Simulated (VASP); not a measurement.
# LaNb4O (F-43m) in VASP: single point with PBE

Aim: the single point of LaNb4O with PBE.

Everything below comes from runs of VASP 6.6.1. Logs are shortened: lines on timing, memory, paths and dates and some standing lists are left out, and cuts for length are marked.

## (1) The cell of the first run

Symmetry: F-43m, No. 216, cubic system. Conventional cell: a = 7.223 Å, b = 7.223 Å, c = 7.223 Å, α = 90.00°, β = 90.00°, γ = 90.00°. La (site symmetry -43m) has 12 Nb at 2.99 Å and 4 O at 3.13 Å within 3.9 Å. Within 3.4 Å of Nb (site symmetry 3m) lie 6 Nb at 2.55 to 2.56 Å and 3 O at 2.99 Å and 3 La at 2.99 Å. Within 3.9 Å of O (site symmetry -43m) lie 12 Nb at 2.99 Å and 4 La at 3.13 Å.

The cell was generated, and may not be a known phase.

## (2) Single point, PBE, collinear spin, zero start

File INCAR:

```
SYSTEM = LaNb4O
  ALGO = Normal
  EDIFF = 1E-6
  ENCUT = 600
  GGA = PE
  GGA_COMPAT = .FALSE.
  ISIF = 2
  ISMEAR = 0
  ISPIN = 2
  LASPH = .TRUE.
  LCHARG = .FALSE.
  LMAXMIX = 6
  LORBIT = 11
  LREAL = .FALSE.
  LWAVE = .FALSE.
  MAGMOM = 0 0 0 0 0 0
  NBANDS = 48
  NELM = 200
  PREC = Accurate
  SIGMA = 0.1
```

File KPOINTS:

```
k-points
0
G
  4 4 4
  0 0 0
```

File POSCAR:

```
LaNb4O
1.0
    0.0000000000      3.6117135200      3.6117135200
    3.6117135200      0.0000000000      3.6117135200
    3.6117135200      3.6117135200      0.0000000000
La Nb O
1 4 1
Direct
    0.7500000000      0.7500000000      0.7500000000
    0.3748620500      0.3748620500      0.8754138400
    0.8754138400      0.3748620500      0.3748620500
    0.3748620500      0.3748620500      0.3748620500
    0.3748620500      0.8754138400      0.3748620500
    0.0000000000      0.0000000000      0.0000000000
```

Potentials or basis: VASP PAW PBE potentials, release 64 (La, Nb_sv, O).

Command:

```
> cat potpaw_PBE.64/La/POTCAR potpaw_PBE.64/Nb_sv/POTCAR potpaw_PBE.64/O/POTCAR > POTCAR
> mpirun -np 1 vasp_std > vasp.out
```

OUTCAR:

```text
SYSTEM = LaNb4O
   EDIFF = 1E-6
   ENCUT = 600
   GGA = PE
   ISIF = 2
   ISMEAR = 0
   ISPIN = 2
   LASPH = .TRUE.
   LORBIT = 11
   LREAL = .FALSE.
   NELM = 200
   PREC = Accurate

 ion  position               nearest neighbor table
   1  0.750  0.750  0.750-   2 2.99   5 2.99   2 2.99   3 2.99   3 2.99   5 2.99   4 2.99   4 2.99
                             4 2.99   2 2.99   3 2.99   5 2.99
   2  0.375  0.375  0.875-   3 2.55   4 2.55   5 2.55   5 2.56   3 2.56   4 2.56   1 2.99   1 2.99
                             1 2.99
   3  0.875  0.375  0.375-   2 2.55   4 2.55   5 2.55   5 2.56   2 2.56   4 2.56   1 2.99   1 2.99
                             1 2.99
   4  0.375  0.375  0.375-   2 2.55   3 2.55   5 2.55   3 2.56   5 2.56   2 2.56   1 2.99   1 2.99
                             1 2.99
   5  0.375  0.875  0.375-   2 2.55   3 2.55   4 2.55   3 2.56   2 2.56   4 2.56   1 2.99   1 2.99
                             1 2.99
   6  0.000  0.000  0.000-

  LATTYP: Found a face centered cubic cell.
 ALAT       =     7.2234270400

  Lattice vectors:

 A1 = (   0.0000000000,   3.6117135200,   3.6117135200)
 A2 = (   3.6117135200,   0.0000000000,   3.6117135200)
 A3 = (   3.6117135200,   3.6117135200,   0.0000000000)

Analysis of symmetry for initial positions (statically):
=====================================================================
 Subroutine PRICEL returns:
 Original cell was already a primitive cell.

 Routine SETGRP: Setting up the symmetry group for a
 face centered cubic supercell.

 Subroutine GETGRP returns: Found 24 space group operations
 (whereof 24 operations were pure point group operations)
 out of a pool of 48 trial point group operations.

The static configuration has the point symmetry T_d .

Analysis of symmetry for dynamics (positions and initial velocities):
=====================================================================
 Subroutine PRICEL returns:
 Original cell was already a primitive cell.

 Routine SETGRP: Setting up the symmetry group for a
 face centered cubic supercell.

 Subroutine GETGRP returns: Found 24 space group operations
 (whereof 24 operations were pure point group operations)
 out of a pool of 48 trial point group operations.

The dynamic configuration has the point symmetry T_d .

Analysis of structural, dynamic, and magnetic symmetry:
=====================================================================
 Subroutine PRICEL returns:
 Original cell was already a primitive cell.

 Routine SETGRP: Setting up the symmetry group for a
 face centered cubic supercell.

 Subroutine GETGRP returns: Found 24 space group operations
 (whereof 24 operations were pure point group operations)
 out of a pool of 48 trial point group operations.

The overall configuration has the point symmetry T_d .

 Subroutine INISYM returns: Found 24 space group operations
 (whereof 24 operations are pure point group operations),
 and found     1 'primitive' translations

----------------------------------------------------------------------------------------

                                     Primitive cell

  volume of cell :      94.2258

  direct lattice vectors                    reciprocal lattice vectors
     0.000000000  3.611713520  3.611713520    -0.138438444  0.138438444  0.138438444
     3.611713520  0.000000000  3.611713520     0.138438444 -0.138438444  0.138438444
     3.611713520  3.611713520  0.000000000     0.138438444  0.138438444 -0.138438444

  length of vectors
     5.107734243  5.107734243  5.107734243     0.239782419  0.239782419  0.239782419

  position of ions in fractional coordinates (direct lattice)
     0.750000000  0.750000000  0.750000000
     0.374862050  0.374862050  0.875413840
     0.875413840  0.374862050  0.374862050
     0.374862050  0.374862050  0.374862050
     0.374862050  0.875413840  0.374862050
     0.000000000  0.000000000  0.000000000

  ion indices of the primitive-cell ions
   primitive index   ion index
[... 40 lines left out ...]
 -0.250000  0.250000  0.000000     12.000000
  0.500000  0.500000  0.000000      3.000000
 -0.250000  0.500000  0.250000      6.000000
   k-points           NKPTS =      8   k-points in BZ     NKDIM =      8   number of bands    NBANDS=     48
   number of dos      NEDOS =    301   number of ions     NIONS =      6
   total plane-waves  NPLWV =  74088
   dimension x,y,z NGX =    42 NGY =   42 NGZ =   42
   dimension x,y,z NGXF=    84 NGYF=   84 NGZF=   84
   ions per type =               1   4   1
   NGX,Y,Z   is equivalent  to a cutoff of  13.67, 13.67, 13.67 a.u.
   NGXF,Y,Z  is equivalent  to a cutoff of  27.34, 27.34, 27.34 a.u.
 SYSTEM =  LaNb4O
   PREC   = accura    normal or accurate (medium, high low for compatibility)
   ISTART =      0    job   : 0-new  1-cont  2-samecut
   ICHARG =      2    charge: 1-file 2-atom 10-const
   ISPIN  =      2    spin polarized calculation?
   LNONCOLLINEAR =      F non collinear calculations
   LSORBIT =      F    spin-orbit coupling
   LASPH  =      T    aspherical Exc in radial PAW
   ENCUT  =  600.0 eV  44.10 Ry    6.64 a.u.  10.20 10.20 10.20*2*pi/ulx,y,z
   NELM   =    200;   NELMIN=  2; NELMDL= -5     # of ELM steps
   EDIFF  = 0.1E-05   stopping-criterion for ELM
   LREAL  =      F    real-space projection
   EDIFFG = 0.1E-04   stopping-criterion for IOM
   NSW    =      0    number of steps for IOM
   IBRION =     -1    ionic relax: 0-MD 1-quasi-New 2-CG
   NFREE  =      0    steps in history (QN), initial steepest desc. (CG)
   ISIF   =      2    stress and relaxation
   ISYM   =      2    0-nonsym 1-usesym 2-fastsym
   POTIM  = 0.5000    time-step for ionic-motion
   TEBEG  =    0.0;   TEEND  =   0.0 temperature during run
   PSTRESS=    0.0 pullay stress
   NELECT =      69.0000    total number of electrons
   NUPDOWN=      -1.0000    fix difference up-down
   EMIN   =  10.00;   EMAX   =-10.00  energy-range for DOS
   EFERMI =   0.00;   METHOD = LEGACY
   ISMEAR =     0;   SIGMA  =   0.10  broadening in eV -4-tet -1-fermi 0-gaus
   EFERMI_NEDOS =   21; number of points for ismear=-14 and -15
   IALGO  =     38    algorithm
   IMIX   =      4    mixing-type and parameters
     AMIX     =   0.40;   BMIX     =  1.00
     AMIX_MAG =   1.60;   BMIX_MAG =  1.00
  volume/ion in A,a.u.               =      15.70       105.98
  Fermi-wavevector in a.u.,A,eV,Ry     =   1.475597  2.788475 29.625161  2.177388
  Thomas-Fermi vector in A             =   2.590227
   LORBIT       =     11    0 simple, 1 ext, 2 COOP (PROOUT), +10 PAW based schemes
   GGA     = PE    functional components
   LHFCALC =     F    Hartree Fock is set to
   AEXX    =    0.0000 exact exchange contribution
   IVDW    =     0    specifies the selected vdW correction
   LEPSILON=     F    determine dielectric tensor
   LRPA    =     F    only Hartree local field effects (RPA)
 spin polarized calculation
 Gauss-broadening in eV      SIGMA  =   0.10
  energy-cutoff  :      600.00
  volume of cell :       94.23
 maximum number of plane-waves:      3156
 NGX is ok and might be reduce to    42

 number of electron      68.9999998 magnetization      -0.0005134

 number of electron      68.9999998 magnetization       0.0000672

 Free energy of the ion-electron system (eV)
  ---------------------------------------------------
  ext. energy  EPLUGINS =         0.00000000
  ---------------------------------------------------
  free energy    TOTEN  =       -42.94125078 eV

  energy without entropy =      -42.89485429  energy(sigma->0) =      -42.91805253

 E-fermi :  12.5863     XC(G=0): -12.5581

 val. band max:       12.5780106164   @ k =   0.5000   0.2500   0.0000
 cond. band min:      12.6013788063   @ k =   0.5000   0.2500   0.0000
 fundamental gap:      0.0233681899
 Fermi energy:        12.5863093007

 spin component 1

 k-point     1 :       0.0000    0.0000    0.0000
  band No.  band energies     occupation
      1     -42.3005      1.00000
      2     -41.5729      1.00000
      3     -41.5729      1.00000
      4     -41.5729      1.00000
      5     -20.5914      1.00000
      6     -19.0184      1.00000
[... 381 lines left out ...]
     45      15.6227      0.00000
     46      16.2028      0.00000
 Fermi energy:        12.5863093007

 spin component 2

 k-point     1 :       0.0000    0.0000    0.0000
  band No.  band energies     occupation
      1     -42.3004      1.00000
      2     -41.5729      1.00000
      3     -41.5729      1.00000
      4     -41.5729      1.00000
      5     -20.5914      1.00000
      6     -19.0184      1.00000
[... 381 lines left out ...]
     45      15.6225      0.00000
     46      16.2026      0.00000
 [bands above 46 left out]

------------------------ aborting loop because EDIFF is reached ----------------------------------------

  FORCE on cell =-STRESS in cart. coord.  units (eV):
  Direction    XX          YY          ZZ          XY          YZ          ZX
  --------------------------------------------------------------------------------------
  -------------------------------------------------------------------------------------
  Total       22.5768765     22.5768765     22.5768765      0.0000000     -0.0000000      0.0000000
  in kB      383.8880204    383.8880204    383.8880204      0.0000000     -0.0000000      0.0000000
  external PRESSURE =     383.8880204 kB  Pullay stress =       0.0000000 kB

 VOLUME and BASIS-vectors are now :
 -----------------------------------------------------------------------------
  energy-cutoff  :      600.00
  volume of cell :       94.23
      direct lattice vectors                 reciprocal lattice vectors
     0.000000000  3.611713520  3.611713520    -0.138438444  0.138438444  0.138438444
     3.611713520  0.000000000  3.611713520     0.138438444 -0.138438444  0.138438444
     3.611713520  3.611713520  0.000000000     0.138438444  0.138438444 -0.138438444

 POSITION                                       TOTAL-FORCE (eV/Angst)
 -----------------------------------------------------------------------------------
      5.41757      5.41757      5.41757         0.000000      0.000000      0.000000
      4.51564      4.51564      2.70779         0.108245      0.108245     -0.108245
      2.70779      4.51564      4.51564        -0.108245      0.108245      0.108245
      2.70779      2.70779      2.70779        -0.108245     -0.108245     -0.108245
      4.51564      2.70779      4.51564         0.108245     -0.108245      0.108245
      0.00000      0.00000      0.00000         0.000000      0.000000      0.000000
 -----------------------------------------------------------------------------------
    total drift:                                0.000136      0.000136      0.000136

  FREE ENERGIE OF THE ION-ELECTRON SYSTEM (eV)
  ---------------------------------------------------
  free  energy   TOTEN  =       -42.9412507754 eV

  energy  without entropy=      -42.8948542876  energy(sigma->0) =      -42.91805253

 total charge

# of ion       s       p       d       f       tot
--------------------------------------------------
    1        2.093   5.498   1.391   0.225   9.207
    2        2.242   5.962   3.062   0.000  11.266
    3        2.242   5.962   3.062   0.000  11.266
    4        2.242   5.962   3.062   0.000  11.266
    5        2.242   5.962   3.062   0.000  11.266
    6        1.608   3.151   0.000   0.000   4.759
--------------------------------------------------
tot         12.669  32.497  13.639   0.225  59.030

 magnetization (x)

# of ion       s       p       d       f       tot
--------------------------------------------------
    1       -0.000   0.000   0.000  -0.000   0.000
    2        0.000   0.000   0.000   0.000   0.000
    3        0.000   0.000   0.000   0.000   0.000
    4        0.000   0.000   0.000   0.000   0.000
    5        0.000   0.000   0.000   0.000   0.000
    6       -0.000   0.000   0.000   0.000   0.000
--------------------------------------------------
tot          0.000   0.000   0.000  -0.000   0.000
```

It took 3.6 min on 1 thread of Intel Xeon 8481C, shared host; peak memory 0.36 GiB.

Results:

| Quantity | Value |
| --- | --- |
| Free energy | -42.9413 eV |
| Pressure | 38.4 GPa |
| Largest force | 0.187 eV/Å |
| Net moment | 0.00 μB per cell |
| Valence electrons inside the program's atomic spheres | La 9.21; Nb 11.27; O 4.76 |

Forces in eV/Å, atoms in the order of the input:
```
La   0.000  0.000  0.000
Nb   0.108  0.108 -0.108
Nb  -0.108  0.108  0.108
Nb  -0.108 -0.108 -0.108
Nb   0.108 -0.108  0.108
O    0.000  0.000  0.000
```

Levels at points of the mesh, in eV from the Fermi level:
Spin up:
| k point | band 32 | band 33 | band 34 | band 35 | band 36 | band 37 |
| --- | --- | --- | --- | --- | --- | --- |
| (0.00, 0.00, 0.00) | -0.12 | -0.12 | -0.12 | 1.26 | 1.26 | 2.08 |
| (0.50, 0.00, 0.00) | -0.52 | -0.33 | -0.33 | 0.13 | 0.13 | 0.37 |
| (0.50, 0.50, 0.00) | -1.07 | -0.74 | -0.34 | -0.34 | 0.26 | 0.26 |
Spin down:
| k point | band 31 | band 32 | band 33 | band 34 | band 35 | band 36 | band 37 | band 38 |
| --- | --- | --- | --- | --- | --- | --- | --- | --- |
| (0.00, 0.00, 0.00) | -2.61 | -0.12 | -0.12 | -0.12 | 1.26 | 1.26 | 2.08 | 2.08 |
| (0.50, 0.00, 0.00) | -1.29 | -0.52 | -0.33 | -0.33 | 0.13 | 0.13 | 0.37 | 1.05 |
| (0.50, 0.50, 0.00) | -1.09 | -1.07 | -0.74 | -0.34 | -0.34 | 0.26 | 0.26 | 0.41 |

Caveat: the k points lie up to 0.38 Å⁻¹ apart; no moment was typed at the start, so none could form; spin-orbit coupling is left out, which moves the levels of the heavy elements.
